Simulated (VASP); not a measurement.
# Na2S (Fm-3m) in VASP: single point with PBE

Aim: the single point of Na2S with PBE.

Program: VASP 6.6.1. These are calculated values, not measurements. Logs are shortened: lines on timing, memory, paths and dates and some standing lists are left out, and cuts for length are marked.

## Step 1: The cell of the first run

The structure is cubic, space group Fm-3m (No. 225). The conventional cell has a = 6.526 Å, b = 6.526 Å, c = 6.526 Å, α = 90.00°, β = 90.00°, γ = 90.00°. Within 3.7 Å of Na (site symmetry -43m) lie 4 S at 2.83 Å and 6 Na at 3.26 Å. S (site symmetry m-3m) has 8 Na at 2.83 Å within 3.7 Å.

## Step 2: Single point, PBE

INCAR reads:

```
ALGO = Normal
EDIFF = 1E-6
ENCUT = 520
GGA = PE
ISIF = 2
ISMEAR = 0
ISYM = 0
LASPH = True
LCHARG = False
LREAL = Auto
LWAVE = False
NBANDS = 75
NELM = 100
PREC = Accurate
SIGMA = 0.1
```

KPOINTS reads:

```
Automatic mesh
0
Gamma
  2 2 2
  0.5 0.5 0.5
```

POSCAR reads:

```
Na2S
1.0
   -6.5260000000     -3.2630000000     -3.2630000000
   -3.2630000000     -6.5260000000      3.2630000000
   -6.5260000000      3.2630000000      3.2630000000
Na S
12 6
Direct
    0.2916666667      0.6666666667      0.1250000000
    0.9583333333      0.3333333333      0.1250000000
    0.6250000000      0.0000000000      0.1250000000
    0.4583333333      0.3333333333      0.6250000000
    0.1250000000      1.0000000000      0.6250000000
    0.7916666667      0.6666666667      0.6250000000
    0.5416666667      0.6666666667      0.3750000000
    0.2083333333      0.3333333333      0.3750000000
    0.8750000000      0.0000000000      0.3750000000
    0.7083333333      0.3333333333      0.8750000000
    0.3750000000      0.0000000000      0.8750000000
    0.0416666667      0.6666666667      0.8750000000
    0.6666666667      0.6666666667      0.0000000000
    0.3333333333      0.3333333333      0.0000000000
    0.0000000000      0.0000000000      0.0000000000
    0.8333333333      0.3333333333      0.5000000000
    0.5000000000      1.0000000000      0.5000000000
    0.1666666667      0.6666666667      0.5000000000
```

Potentials or basis: VASP PAW PBE potentials, release 64 (Na_pv, S).

Command:

```console
$ cat potpaw_PBE.64/Na_pv/POTCAR potpaw_PBE.64/S/POTCAR > POTCAR
$ mpirun -np 1 vasp_std > vasp.out
```

OUTCAR:

```text
EDIFF = 1E-6
   ENCUT = 520
   GGA = PE
   ISIF = 2
   ISMEAR = 0
   ISYM = 0
   LASPH = True
   LREAL = Auto
   NELM = 100
   PREC = Accurate

 ion  position               nearest neighbor table
   1  0.292  0.667  0.125-
   2  0.958  0.333  0.125-
   3  0.625  0.000  0.125-
   4  0.458  0.333  0.625-
   5  0.125  0.000  0.625-
   6  0.792  0.667  0.625-
[... 10 lines left out ...]
  17  0.500  0.000  0.500-
  18  0.167  0.667  0.500-

IMPORTANT INFORMATION: All symmetrisations will be switched off!
NOSYMM: (Re-)initialisation of all symmetry stuff for point group C_1.

----------------------------------------------------------------------------------------

                                     Primitive cell

  volume of cell :     416.9005

  direct lattice vectors                    reciprocal lattice vectors
    -6.526000000 -3.263000000 -3.263000000    -0.076616610 -0.025538870 -0.127694351
    -3.263000000 -6.526000000  3.263000000     0.000000000 -0.102155481  0.102155481
    -6.526000000  3.263000000  3.263000000    -0.076616610  0.076616610  0.076616610

  length of vectors
     7.992685031  7.992685031  7.992685031     0.151089993  0.144469666  0.132703862

  position of ions in fractional coordinates (direct lattice)
     0.291666667  0.666666667  0.125000000
     0.958333333  0.333333333  0.125000000
     0.625000000  0.000000000  0.125000000
     0.458333333  0.333333333  0.625000000
     0.125000000  0.000000000  0.625000000
     0.791666667  0.666666667  0.625000000
[... 10 lines left out ...]
     0.500000000  0.000000000  0.500000000
     0.166666667  0.666666667  0.500000000

  ion indices of the primitive-cell ions
   primitive index   ion index
                 1           1
                 2           2
                 3           3
                 4           4
                 5           5
                 6           6
[... 10 lines left out ...]
                17          17
                18          18

----------------------------------------------------------------------------------------

 KPOINTS: Automatic mesh

Automatic generation of k-mesh.
 Grid dimensions read from file:
 generate k-points for:    2    2    2

 Generating k-lattice:

  Cartesian coordinates                     Fractional coordinates (reciprocal lattice)
    -0.038308305 -0.012769435 -0.063847175     0.500000000  0.000000000  0.000000000
     0.000000000 -0.051077740  0.051077740     0.000000000  0.500000000  0.000000000
    -0.038308305  0.038308305  0.038308305     0.000000000  0.000000000  0.500000000

  Length of vectors
     0.075544997  0.072234833  0.066351931

  Shift w.r.t. Gamma in fractional coordinates (k-lattice)
     0.500000000  0.500000000  0.500000000

 Subroutine IBZKPT returns following result:
 ===========================================

 Found      8 irreducible k-points:

 Following reciprocal coordinates:
            Coordinates               Weight
  0.250000  0.250000  0.250000      2.000000
 -0.250000  0.000000 -0.250000      2.000000
 -0.250000  0.250000  0.250000      2.000000
  0.250000  0.500000 -0.250000      2.000000
  0.250000 -0.250000  0.250000      2.000000
 -0.250000  0.500000 -0.250000      2.000000
 -0.250000 -0.250000  0.250000      2.000000
  0.250000  0.000000 -0.250000      2.000000
   k-points           NKPTS =      8   k-points in BZ     NKDIM =      8   number of bands    NBANDS=     75
   number of dos      NEDOS =    301   number of ions     NIONS =     18
   total plane-waves  NPLWV = 216000
   dimension x,y,z NGX =    60 NGY =   60 NGZ =   60
   dimension x,y,z NGXF=   120 NGYF=  120 NGZF=  120
   ions per type =              12   6
   NGX,Y,Z   is equivalent  to a cutoff of  12.48, 12.48, 12.48 a.u.
   NGXF,Y,Z  is equivalent  to a cutoff of  24.96, 24.96, 24.96 a.u.
 SYSTEM =  unknown system
   PREC   = accura    normal or accurate (medium, high low for compatibility)
   ISTART =      0    job   : 0-new  1-cont  2-samecut
   ICHARG =      2    charge: 1-file 2-atom 10-const
   ISPIN  =      1    spin polarized calculation?
   LNONCOLLINEAR =      F non collinear calculations
   LSORBIT =      F    spin-orbit coupling
   LASPH  =      T    aspherical Exc in radial PAW
   ENCUT  =  520.0 eV  38.22 Ry    6.18 a.u.  14.86 14.86 14.86*2*pi/ulx,y,z
   NELM   =    100;   NELMIN=  2; NELMDL= -5     # of ELM steps
   EDIFF  = 0.1E-05   stopping-criterion for ELM
   LREAL  =      T    real-space projection
   EDIFFG = 0.1E-04   stopping-criterion for IOM
   NSW    =      0    number of steps for IOM
   IBRION =     -1    ionic relax: 0-MD 1-quasi-New 2-CG
   NFREE  =      0    steps in history (QN), initial steepest desc. (CG)
   ISIF   =      2    stress and relaxation
   ISYM   =      0    0-nonsym 1-usesym 2-fastsym
   POTIM  = 0.5000    time-step for ionic-motion
   TEBEG  =    0.0;   TEEND  =   0.0 temperature during run
   PSTRESS=    0.0 pullay stress
   NELECT =     120.0000    total number of electrons
   NUPDOWN=      -1.0000    fix difference up-down
   EMIN   =  10.00;   EMAX   =-10.00  energy-range for DOS
   EFERMI =   0.00;   METHOD = LEGACY
   ISMEAR =     0;   SIGMA  =   0.10  broadening in eV -4-tet -1-fermi 0-gaus
   EFERMI_NEDOS =   21; number of points for ismear=-14 and -15
   IALGO  =     38    algorithm
   IMIX   =      4    mixing-type and parameters
     AMIX     =   0.40;   BMIX     =  1.00
     AMIX_MAG =   1.60;   BMIX_MAG =  1.00
  volume/ion in A,a.u.               =      23.16       156.30
  Fermi-wavevector in a.u.,A,eV,Ry     =   1.080914  2.042631 15.896704  1.168375
  Thomas-Fermi vector in A             =   2.216917
   LORBIT       =      0    0 simple, 1 ext, 2 COOP (PROOUT), +10 PAW based schemes
   GGA     = PE    functional components
   LHFCALC =     F    Hartree Fock is set to
   AEXX    =    0.0000 exact exchange contribution
   IVDW    =     0    specifies the selected vdW correction
   LEPSILON=     F    determine dielectric tensor
   LRPA    =     F    only Hartree local field effects (RPA)
 non-spin polarized calculation
 Gauss-broadening in eV      SIGMA  =   0.10
  energy-cutoff  :      520.00
  volume of cell :      416.90
 maximum number of plane-waves:     11231
   NGX = 29   NGY = 29   NGZ = 29

 number of electron     119.9999863 magnetization

 Free energy of the ion-electron system (eV)
  ---------------------------------------------------
  ext. energy  EPLUGINS =         0.00000000
  ---------------------------------------------------
  free energy    TOTEN  =       -59.84886942 eV

  energy without entropy =      -59.84886942  energy(sigma->0) =      -59.84886942

 E-fermi :   0.6371     XC(G=0):  -7.8487

 val. band max:        0.1624990495   @ k =   0.2500   0.2500   0.2500
 cond. band min:       3.4543321020   @ k =  -0.2500   0.0000  -0.2500
 fundamental gap:      3.2918330525
 Fermi energy:         0.6370869154

 k-point     1 :       0.2500    0.2500    0.2500
  band No.  band energies     occupation
      1     -22.0327      2.00000
      2     -22.0213      2.00000
      3     -22.0209      2.00000
      4     -22.0208      2.00000
      5     -22.0149      2.00000
      6     -22.0116      2.00000
[... 64 lines left out ...]
     71       6.6325      0.00000
     72       7.5423      0.00000

 k-point     2 :      -0.2500    0.0000   -0.2500
  band No.  band energies     occupation
      1     -22.0327      2.00000
      2     -22.0213      2.00000
      3     -22.0209      2.00000
      4     -22.0208      2.00000
      5     -22.0149      2.00000
      6     -22.0116      2.00000
[... 64 lines left out ...]
     71       6.6325      0.00000
     72       7.5423      0.00000

 k-point     3 :      -0.2500    0.2500    0.2500
  band No.  band energies     occupation
      1     -22.0320      2.00000
      2     -22.0220      2.00000
      3     -22.0206      2.00000
      4     -22.0194      2.00000
      5     -22.0193      2.00000
      6     -22.0153      2.00000
[... 64 lines left out ...]
     71       6.7482      0.00000
     72       6.9660      0.00000

 k-point     4 :       0.2500    0.5000   -0.2500
  band No.  band energies     occupation
      1     -22.0320      2.00000
      2     -22.0221      2.00000
      3     -22.0206      2.00000
      4     -22.0194      2.00000
      5     -22.0193      2.00000
      6     -22.0153      2.00000
[... 64 lines left out ...]
     71       6.7482      0.00000
     72       6.9660      0.00000

 k-point     5 :       0.2500   -0.2500    0.2500
  band No.  band energies     occupation
      1     -22.0327      2.00000
      2     -22.0241      2.00000
      3     -22.0213      2.00000
      4     -22.0208      2.00000
      5     -22.0182      2.00000
      6     -22.0180      2.00000
[... 64 lines left out ...]
     71       6.7285      0.00000
     72       7.2947      0.00000

 k-point     6 :      -0.2500    0.5000   -0.2500
  band No.  band energies     occupation
      1     -22.0327      2.00000
      2     -22.0241      2.00000
      3     -22.0213      2.00000
      4     -22.0208      2.00000
      5     -22.0182      2.00000
      6     -22.0180      2.00000
[... 64 lines left out ...]
     71       6.7285      0.00000
     72       7.2947      0.00000

 k-point     7 :      -0.2500   -0.2500    0.2500
  band No.  band energies     occupation
      1     -22.0312      2.00000
      2     -22.0282      2.00000
      3     -22.0259      2.00000
      4     -22.0228      2.00000
      5     -22.0220      2.00000
      6     -22.0206      2.00000
[... 64 lines left out ...]
     71       7.3265      0.00000
     72       7.4287      0.00000

 k-point     8 :       0.2500    0.0000   -0.2500
  band No.  band energies     occupation
      1     -22.0312      2.00000
      2     -22.0282      2.00000
      3     -22.0259      2.00000
      4     -22.0228      2.00000
      5     -22.0221      2.00000
      6     -22.0206      2.00000
[... 64 lines left out ...]
     71       7.3262      0.00000
     72       7.4267      0.00000
 [bands above 72 left out]

------------------------ aborting loop because EDIFF is reached ----------------------------------------

  FORCE on cell =-STRESS in cart. coord.  units (eV):
  Direction    XX          YY          ZZ          XY          YZ          ZX
  --------------------------------------------------------------------------------------
  -------------------------------------------------------------------------------------
  Total        1.5040238      1.5508930      1.5503115      0.0043041      0.0235813      0.0042501
  in kB        5.7800665      5.9601880      5.9579532      0.0165408      0.0906244      0.0163336
  external PRESSURE =       5.8994026 kB  Pullay stress =       0.0000000 kB

 VOLUME and BASIS-vectors are now :
 -----------------------------------------------------------------------------
  energy-cutoff  :      520.00
  volume of cell :      416.90
      direct lattice vectors                 reciprocal lattice vectors
    -6.526000000 -3.263000000 -3.263000000    -0.076616610 -0.025538870 -0.127694351
    -3.263000000 -6.526000000  3.263000000     0.000000000 -0.102155481  0.102155481
    -6.526000000  3.263000000  3.263000000    -0.076616610  0.076616610  0.076616610

 POSITION                                       TOTAL-FORCE (eV/Angst)
 -----------------------------------------------------------------------------------
     -4.89450     -4.89450      1.63150        -0.000134      0.000096      0.000076
     -8.15750     -4.89450     -1.63150        -0.000118      0.000093      0.000070
     -4.89450     -1.63150     -1.63150        -0.000123      0.000089      0.000065
     -8.15750     -1.63150      1.63150        -0.000112      0.000073      0.000072
     -4.89450      1.63150      1.63150        -0.000108      0.000095      0.000067
    -11.42050     -4.89450      1.63150        -0.000139      0.000079      0.000062
[... 10 lines left out ...]
     -6.52600      0.00000      0.00000        -0.000019      0.000008      0.000028
     -6.52600     -3.26300      3.26300         0.000000      0.000013      0.000008
 -----------------------------------------------------------------------------------
    total drift:                               -0.000016     -0.000037      0.000027

  FREE ENERGIE OF THE ION-ELECTRON SYSTEM (eV)
  ---------------------------------------------------
  free  energy   TOTEN  =       -59.8488694187 eV

  energy  without entropy=      -59.8488694187  energy(sigma->0) =      -59.84886942
```

Wall time 4 min (1 thread of Intel Xeon 6975P-C (Granite Rapids), shared host); peak memory 0.51 GiB.

What came out:

| Property | Result |
| --- | --- |
| Free energy | -59.8489 eV |
| Pressure | 0.6 GPa |
| Band gap on the k mesh | 3.29 eV |

Caveat: a shifted mesh leaves out Γ, where band edges can lie. A k mesh can miss the band edges.
